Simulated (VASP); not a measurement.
# Re2Te (Pnnm) in VASP: notebook

Runs on Re2Te. Level: PBE. Tasks: relaxation of cell and atoms.

Program: VASP 6.6.1. These are calculated values, not measurements. Logs are shortened: lines on timing, memory, paths and dates and some standing lists are left out, and cuts for length are marked.

## 1. The cell of the first run

Symmetry: Pnnm, No. 58, orthorhombic system. Conventional cell: a = 2.987 Å, b = 7.677 Å, c = 4.476 Å, α = 90.00°, β = 90.00°, γ = 90.00°. Re (site symmetry m) has 6 Te at 2.68 to 3.45 Å and 8 Re at 2.86 to 3.01 Å within 3.5 Å. Te (site symmetry 2/m) has 12 Re at 2.68 to 3.45 Å and 2 Te at 2.99 Å within 3.5 Å.

## 2. Relaxation of cell and atoms, PBE

Input file INCAR:

```
ALGO = Normal
EDIFF = 1E-7
EDIFFG = -0.04
ENCUT = 600
GGA = PE
GGA_COMPAT = False
IBRION = 2
ISIF = 3
ISMEAR = 0
LASPH = True
LCHARG = False
LREAL = False
LWAVE = False
NELM = 120
NELMIN = 4
NSW = 90
PREC = Accurate
SIGMA = 0.1
```

Input file KPOINTS:

```
k-points
0
Gamma
  6 2 4
```

Input file POSCAR:

```
Re2Te
1.0
    2.9866923065      0.0000000000      0.0000000000
    0.0000000000      7.6771828090      0.0000000000
    0.0000000000      0.0000000000      4.4764585756
Re Te
4 2
Direct
    0.2352704702      0.3376521973      0.0000000000
    0.7647295298      0.6623478027      0.0000000000
    0.7352704702      0.1623478027      0.5000000000
    0.2647295298      0.8376521973      0.5000000000
    0.0000000000      0.0000000000      0.0000000000
    0.5000000000      0.5000000000      0.5000000000
```

Potentials or basis: VASP PAW PBE potentials, release 64 (Re, Te).

Command:

```console
$ cat potpaw_PBE.64/Re/POTCAR potpaw_PBE.64/Te/POTCAR > POTCAR
$ mpirun -np 1 vasp_std > vasp.out
```

OUTCAR:

```text
EDIFF = 1E-7
   EDIFFG = -0.04
   ENCUT = 600
   GGA = PE
   IBRION = 2
   ISIF = 3
   ISMEAR = 0
   LASPH = True
   LREAL = False
   NELM = 120
   NELMIN = 4
   NSW = 90
   PREC = Accurate

 ion  position               nearest neighbor table
   1  0.235  0.338  0.000-   6 2.68   6 2.68   5 2.69   2 2.86   2 2.95   3 3.01   3 3.01   3 3.01
                             3 3.01   6 3.37   6 3.37   5 3.45
   2  0.765  0.662  0.000-   6 2.68   6 2.68   5 2.69   1 2.86   1 2.95   4 3.01   4 3.01   4 3.01
                             4 3.01   6 3.37   6 3.37   5 3.45
   3  0.735  0.162  0.500-   5 2.68   5 2.68   6 2.69   4 2.86   4 2.95   1 3.01   1 3.01   1 3.01
                             1 3.01   5 3.37   5 3.37   6 3.45
   4  0.265  0.838  0.500-   5 2.68   5 2.68   6 2.69   3 2.86   3 2.95   2 3.01   2 3.01   2 3.01
                             2 3.01   5 3.37   5 3.37   6 3.45
   5  0.000  0.000  0.000-   3 2.68   4 2.68   3 2.68   4 2.68   1 2.69   2 2.69   3 3.37   3 3.37
                             4 3.37   4 3.37   2 3.45   1 3.45
   6  0.500  0.500  0.500-   1 2.68   2 2.68   1 2.68   2 2.68   3 2.69   4 2.69   1 3.37   1 3.37
                             2 3.37   2 3.37   3 3.45   4 3.45

  LATTYP: Found a simple orthorhombic cell.
 ALAT       =     2.9866923065
 B/A-ratio  =     1.4988013884
 C/A-ratio  =     2.5704632487

  Lattice vectors:

 A1 = (  -2.9866923065,   0.0000000000,   0.0000000000)
 A2 = (   0.0000000000,   0.0000000000,   4.4764585756)
 A3 = (   0.0000000000,   7.6771828090,   0.0000000000)

Analysis of symmetry for initial positions (statically):
=====================================================================
 Subroutine PRICEL returns:
 Original cell was already a primitive cell.

 Routine SETGRP: Setting up the symmetry group for a
 simple orthorhombic supercell.

 Subroutine GETGRP returns: Found  8 space group operations
 (whereof  4 operations were pure point group operations)
 out of a pool of  8 trial point group operations.

The static configuration has the point symmetry C_2h.
 The point group associated with its full space group is D_2h.

Analysis of symmetry for dynamics (positions and initial velocities):
=====================================================================
 Subroutine PRICEL returns:
 Original cell was already a primitive cell.

 Routine SETGRP: Setting up the symmetry group for a
 simple orthorhombic supercell.

 Subroutine GETGRP returns: Found  8 space group operations
 (whereof  4 operations were pure point group operations)
 out of a pool of  8 trial point group operations.

The dynamic configuration has the point symmetry C_2h.
 The point group associated with its full space group is D_2h.

 Subroutine INISYM returns: Found  8 space group operations
 (whereof  4 operations are pure point group operations),
 and found     1 'primitive' translations

----------------------------------------------------------------------------------------

                                     Primitive cell

  volume of cell :     102.6424

  direct lattice vectors                    reciprocal lattice vectors
     2.986692307  0.000000000  0.000000000     0.334818554  0.000000000  0.000000000
     0.000000000  7.677182809  0.000000000     0.000000000  0.130256114  0.000000000
     0.000000000  0.000000000  4.476458576     0.000000000  0.000000000  0.223390875

  length of vectors
     2.986692307  7.677182809  4.476458576     0.334818554  0.130256114  0.223390875

  position of ions in fractional coordinates (direct lattice)
     0.235270470  0.337652197  0.000000000
     0.764729530  0.662347803  0.000000000
     0.735270470  0.162347803  0.500000000
     0.264729530  0.837652197  0.500000000
     0.000000000  0.000000000  0.000000000
     0.500000000  0.500000000  0.500000000

  ion indices of the primitive-cell ions
   primitive index   ion index
                 1           1
                 2           2
                 3           3
                 4           4
                 5           5
                 6           6

----------------------------------------------------------------------------------------

 KPOINTS: k-points

Automatic generation of k-mesh.
 Grid dimensions read from file:
 generate k-points for:    6    2    4

 Generating k-lattice:

  Cartesian coordinates                     Fractional coordinates (reciprocal lattice)
     0.055803092  0.000000000  0.000000000     0.166666667  0.000000000  0.000000000
     0.000000000  0.065128057  0.000000000     0.000000000  0.500000000  0.000000000
     0.000000000  0.000000000  0.055847719     0.000000000  0.000000000  0.250000000

  Length of vectors
     0.055803092  0.065128057  0.055847719

  Shift w.r.t. Gamma in fractional coordinates (k-lattice)
     0.000000000  0.000000000  0.000000000

 Subroutine IBZKPT returns following result:
 ===========================================

 Found     24 irreducible k-points:

 Following reciprocal coordinates:
            Coordinates               Weight
  0.000000  0.000000  0.000000      1.000000
  0.166667  0.000000  0.000000      2.000000
  0.333333  0.000000  0.000000      2.000000
  0.500000  0.000000  0.000000      1.000000
  0.000000  0.500000  0.000000      1.000000
  0.166667  0.500000  0.000000      2.000000
[... 16 lines left out ...]
  0.333333  0.500000  0.500000      2.000000
  0.500000  0.500000  0.500000      1.000000
   k-points           NKPTS =     24   k-points in BZ     NKDIM =     24   number of bands    NBANDS=     24
   number of dos      NEDOS =    301   number of ions     NIONS =      6
   total plane-waves  NPLWV =  55296
   dimension x,y,z NGX =    24 NGY =   64 NGZ =   36
   dimension x,y,z NGXF=    48 NGYF=  128 NGZF=   72
   ions per type =               4   2
   NGX,Y,Z   is equivalent  to a cutoff of  13.36, 13.86, 13.37 a.u.
   NGXF,Y,Z  is equivalent  to a cutoff of  26.72, 27.72, 26.74 a.u.
 SYSTEM =  unknown system
   PREC   = accura    normal or accurate (medium, high low for compatibility)
   ISTART =      0    job   : 0-new  1-cont  2-samecut
   ICHARG =      2    charge: 1-file 2-atom 10-const
   ISPIN  =      1    spin polarized calculation?
   LNONCOLLINEAR =      F non collinear calculations
   LSORBIT =      F    spin-orbit coupling
   LASPH  =      T    aspherical Exc in radial PAW
   ENCUT  =  600.0 eV  44.10 Ry    6.64 a.u.   5.97 15.33  8.94*2*pi/ulx,y,z
   NELM   =    120;   NELMIN=  4; NELMDL= -5     # of ELM steps
   EDIFF  = 0.1E-06   stopping-criterion for ELM
   LREAL  =      F    real-space projection
   EDIFFG = -.4E-01   stopping-criterion for IOM
   NSW    =     90    number of steps for IOM
   IBRION =      2    ionic relax: 0-MD 1-quasi-New 2-CG
   NFREE  =      1    steps in history (QN), initial steepest desc. (CG)
   ISIF   =      3    stress and relaxation
   ISYM   =      2    0-nonsym 1-usesym 2-fastsym
   POTIM  = 0.5000    time-step for ionic-motion
   TEBEG  =    0.0;   TEEND  =   0.0 temperature during run
   PSTRESS=    0.0 pullay stress
   NELECT =      40.0000    total number of electrons
   NUPDOWN=      -1.0000    fix difference up-down
   EMIN   =  10.00;   EMAX   =-10.00  energy-range for DOS
   EFERMI =   0.00;   METHOD = LEGACY
   ISMEAR =     0;   SIGMA  =   0.10  broadening in eV -4-tet -1-fermi 0-gaus
   EFERMI_NEDOS =   21; number of points for ismear=-14 and -15
   IALGO  =     38    algorithm
   IMIX   =      4    mixing-type and parameters
     AMIX     =   0.40;   BMIX     =  1.00
     AMIX_MAG =   1.60;   BMIX_MAG =  1.00
  volume/ion in A,a.u.               =      17.11       115.44
  Fermi-wavevector in a.u.,A,eV,Ry     =   1.195783  2.259703 19.454942  1.429898
  Thomas-Fermi vector in A             =   2.331740
   LORBIT       =      0    0 simple, 1 ext, 2 COOP (PROOUT), +10 PAW based schemes
   GGA     = PE    functional components
   LHFCALC =     F    Hartree Fock is set to
   AEXX    =    0.0000 exact exchange contribution
   IVDW    =     0    specifies the selected vdW correction
   LEPSILON=     F    determine dielectric tensor
   LRPA    =     F    only Hartree local field effects (RPA)
 conjugate gradient relaxation of ions
 non-spin polarized calculation
 Gauss-broadening in eV      SIGMA  =   0.10
  energy-cutoff  :      600.00
  volume of cell :      102.64
 maximum number of plane-waves:      3464
 NGX is ok and might be reduce to    24

--------------------------------------- Ionic step        1  -------------------------------------------

 number of electron      40.0000000 magnetization

 Free energy of the ion-electron system (eV)
  ---------------------------------------------------
  ext. energy  EPLUGINS =         0.00000000
  ---------------------------------------------------
  free energy    TOTEN  =       -50.29352050 eV

  energy without entropy =      -50.26406315  energy(sigma->0) =      -50.27879182

------------------------ aborting loop because EDIFF is reached ----------------------------------------

  FORCE on cell =-STRESS in cart. coord.  units (eV):
  Direction    XX          YY          ZZ          XY          YZ          ZX
  --------------------------------------------------------------------------------------
  -------------------------------------------------------------------------------------
  Total        2.4934663     -0.4977910     -1.4631991      0.0000000      0.0000000      0.0000000
  in kB       38.9212839     -7.7701737    -22.8395246      0.0000000      0.0000000      0.0000000
  external PRESSURE =       2.7705286 kB  Pullay stress =       0.0000000 kB
[... 185 lines left out ...]
  energy  without entropy=      -50.2900855905  energy(sigma->0) =      -50.30616587

--------------------------------------- Ionic step        6  -------------------------------------------

 number of electron      40.0000001 magnetization

 E-fermi :   9.9948     XC(G=0): -12.6975

 val. band max:        9.9932242407   @ k =   0.1667   0.0000   0.2500
 cond. band min:      10.0102374124   @ k =   0.0000   0.0000   0.5000
 fundamental gap:      0.0170131717
 Fermi energy:         9.9948022681

 k-point     1 :       0.0000    0.0000    0.0000
  band No.  band energies     occupation
      1      -5.2716      2.00000
      2      -4.3177      2.00000
      3       1.1047      2.00000
      4       3.0667      2.00000
      5       3.1238      2.00000
      6       4.1181      2.00000
[... 674 lines left out ...]
  energy  without entropy=      -50.2907583036  energy(sigma->0) =      -50.30702323

--------------------------------------- Ionic step        7  -------------------------------------------

 number of electron      40.0000001 magnetization

 Free energy of the ion-electron system (eV)
  ---------------------------------------------------
  ext. energy  EPLUGINS =         0.00000000
  ---------------------------------------------------
  free energy    TOTEN  =       -50.32357592 eV

  energy without entropy =      -50.29086260  energy(sigma->0) =      -50.30721926

 E-fermi :  10.0109     XC(G=0): -12.7026

 val. band max:       10.0019871546   @ k =   0.1667   0.0000   0.2500
 cond. band min:      10.0315875800   @ k =   0.0000   0.0000   0.5000
 fundamental gap:      0.0296004254
 Fermi energy:        10.0108677803

 k-point     1 :       0.0000    0.0000    0.0000
  band No.  band energies     occupation
      1      -5.2654      2.00000
      2      -4.3074      2.00000
      3       1.1075      2.00000
      4       3.0750      2.00000
      5       3.1311      2.00000
      6       4.1351      2.00000
[... 670 lines left out ...]
  FREE ENERGIE OF THE ION-ELECTRON SYSTEM (eV)
  ---------------------------------------------------
  free  energy   TOTEN  =       -50.3235759166 eV

  energy  without entropy=      -50.2908626032  energy(sigma->0) =      -50.30721926

 reached required accuracy - stopping structural energy minimisation
```

Wall time 11 min (1 thread of Intel Xeon Platinum 8175M at 2.50GHz (Skylake/Cascade Lake), shared host); peak memory 0.28 GiB.

Results:

| Quantity | Value |
| --- | --- |
| Free energy | -50.3236 eV |
| Relaxed volume | 17.18 Å³/atom |
| Relaxed cell | a = 3.037 Å, b = 7.654 Å, c = 4.435 Å, α = 90.00°, β = 90.00°, γ = 90.00° |
| Space group after relaxing (to 0.1 Å) | Pnnm (No. 58) |
| Energy gained by relaxing | 5.0 meV/atom |
| Ionic steps | 7 |
| Pressure after relaxing | 0.0 GPa |
| Largest force after relaxing | 0.028 eV/Å |
| Band gap on the k mesh | zero (bands 20 and 21 overlap by 1.13 eV) |

Forces on the atoms (eV/Å):
```
Re   0.028  0.002  0.000
Re  -0.028 -0.002  0.000
Re   0.028 -0.002  0.000
Re  -0.028  0.002  0.000
Te   0.000  0.000  0.000
Te   0.000  0.000  0.000
```

Step by step:
```csv
step,energy change (eV),largest force (eV/Å),pressure (GPa),volume (Å³)
1,0.0000,0.1024,0.28,102.64
2,-0.0250,0.1473,0.26,103.05
3,-0.0271,0.1214,0.21,102.97
4,-0.0287,0.0605,-0.58,103.31
5,-0.0287,0.0587,-0.60,103.32
6,-0.0298,0.0343,-0.28,103.17
7,-0.0301,0.0282,-0.04,103.07
```

Final structure:
```
Re Te
1.0
     3.03655    0.00000    0.00000
     0.00000    7.65384    0.00000
     0.00000    0.00000    4.43477
Re Te
4 2
Cartesian
  0.7197 2.5706 0.0000
  2.3169 5.0833 0.0000
  2.2379 1.2563 2.2174
  0.7986 6.3975 2.2174
  0.0000 0.0000 0.0000
  1.5183 3.8269 2.2174
```

Caveat: the k points lie up to 0.41 Å⁻¹ apart in the final cell, too coarse for converged energies and pressures of a metal; the highest band is partly filled, so the run has too few bands; spin-orbit coupling is left out, which moves the levels of the heavy elements.

## 3. Relaxation of cell and atoms, PBE

This run uses another cell than the first one, of 18.75 Å³/atom.

Input file INCAR:

```
PREC = Accurate
ENCUT = 600
EDIFF = 1E-7
ISMEAR = 0
SIGMA = 0.1
LREAL = False
LASPH = True
NELM = 120
ALGO = Normal
ISIF = 3
LWAVE = False
LCHARG = False
GGA = PE
IBRION = 2
NSW = 90
EDIFFG = -0.04
GGA_COMPAT = False
NELMIN = 4
```

Input file KPOINTS:

```
regular mesh
0
Gamma
  4 4 4
```

Input file POSCAR:

```
Re2Te
1.0
    4.9456987027      0.0000000000      0.0000000000
    0.0000000000      6.0361870995      0.0000000000
    0.0000000000      0.0000000000      3.7681937828
Re Te
4 2
Direct
    0.2004000000      0.3787000000      0.0000000000
    0.7996000000      0.6213000000      0.0000000000
    0.7004000000      0.1213000000      0.5000000000
    0.2996000000      0.8787000000      0.5000000000
    0.0000000000      0.0000000000      0.0000000000
    0.5000000000      0.5000000000      0.5000000000
```

Potentials or basis: VASP PAW PBE potentials, release 64 (Re, Te).

Command:

```console
$ cat potpaw_PBE.64/Re/POTCAR potpaw_PBE.64/Te/POTCAR > POTCAR
$ mpirun -np 1 vasp_std > vasp.out
```

Run time: 54 min. Hardware: 1 thread of Intel Xeon Platinum 8175M at 2.50GHz (Skylake/Cascade Lake), shared host; peak memory 0.3 GiB.

Results (log left out):

- Free energy: -48.9727 eV
- Relaxed volume: 20.72 Å³/atom
- Relaxed cell: a = 3.606 Å, b = 6.825 Å, c = 5.052 Å, α = 90.00°, β = 90.00°, γ = 90.00°
- Space group after relaxing (to 0.1 Å): Pnnm (No. 58)
- Energy gained by relaxing: 664.1 meV/atom
- Ionic steps: 18
- Pressure after relaxing: 0.2 GPa
- Largest force after relaxing: 0.030 eV/Å
- Band gap on the k mesh: zero (bands 20 and 21 overlap by 0.75 eV)

Forces in eV/Å, atoms in the order of the input:
```
Re  -0.015 -0.027  0.000
Re   0.015  0.027  0.000
Re  -0.015  0.027  0.000
Re   0.015 -0.027  0.000
Te   0.000  0.000  0.000
Te   0.000  0.000  0.000
```

Stress tensor (GPa, compression positive):
```
0.29 0.00 0.00
0.00 0.12 0.00
0.00 0.00 0.26
```

The path:
```
step  energy change (eV)  largest force (eV/Å)  pressure (GPa)  volume (Å³)
   1              0.0000                2.2566           23.52       112.49
   2              0.2530                2.1043          -20.51       162.82
   3             -1.7022                1.7794           -7.30       133.12
   4             -2.2559                3.9695            4.17       130.96
   5             -2.5438                1.5140           -1.40       131.88
   6             -3.0498                1.4346            0.29       128.47
   7             -3.4665                1.6503            7.97       121.28
   8             -3.6573                0.9984            3.80       123.06
   9             -3.7238                0.9499           -1.33       125.67
  10             -3.8103                0.6429           -1.25       125.55
  11             -3.9408                0.0615           -0.47       125.09
  12             -3.9484                0.2566           -0.01       124.88
  13             -3.9484                0.2279           -0.09       124.91
  14             -3.9625                0.2296            0.04       124.79
  15             -3.9776                0.2321            0.44       124.42
  16             -3.9828                0.1336           -0.80       125.01
  17             -3.9831                0.1221           -0.58       124.90
  18             -3.9847                0.0305            0.23       124.33
```

Final structure:
```xyz
6
Lattice="3.6058 0.0000 0.0000 0.0000 6.8254 0.0000 0.0000 0.0000 5.0518" Properties=species:S:1:pos:R:3 pbc="T T T"
Re    0.8406    2.6228    0.0000
Re    2.7652    4.2026    0.0000
Re    2.6435    0.7899    2.5259
Re    0.9623    6.0354    2.5259
Te    3.6058    0.0000    0.0000
Te    1.8029    3.4127    2.5259
```

Levels at points of the mesh, in eV from the Fermi level:
```
           k point  band 16  band 17  band 18  band 19  band 20  band 21  band 22  band 23  band 24
(0.00, 0.00, 0.00)    -1.90    -1.60    -0.80    -0.52    -0.04     0.11     1.09     1.30     1.42
(0.50, 0.00, 0.00)    -1.37    -0.89    -0.89    -0.64    -0.64     0.99     0.99     1.60     1.60
(0.00, 0.50, 0.00)    -2.12    -1.75    -1.75    -0.16    -0.16     0.68     0.68     1.65     1.65
(0.50, 0.50, 0.00)    -2.53     0.17     0.17     0.29     0.29     0.50     0.50     0.86     0.86
(0.00, 0.00, 0.50)    -1.65    -1.63    -1.63    -0.56    -0.56     0.65     0.65     1.39     1.39
(0.50, 0.00, 0.50)    -2.40    -1.79    -1.79    -0.61    -0.61     0.07     0.07     0.45     0.45
(0.00, 0.50, 0.50)    -2.50    -1.14    -1.14    -0.73    -0.73     0.28     0.28     1.08     1.08
(0.50, 0.50, 0.50)    -1.96    -1.74    -1.74    -1.56    -1.56    -0.45    -0.45     0.26     0.26
```

Caveat: the k points lie up to 0.44 Å⁻¹ apart in the final cell, too coarse for converged energies and pressures of a metal; the highest band is partly filled, so the run has too few bands; a cell axis changed by over 15 % at a fixed basis, so the end point is rough; spin-orbit coupling is left out, which moves the levels of the heavy elements.

The gap in the log of VASP goes by the Fermi energy; the results here count the filled bands.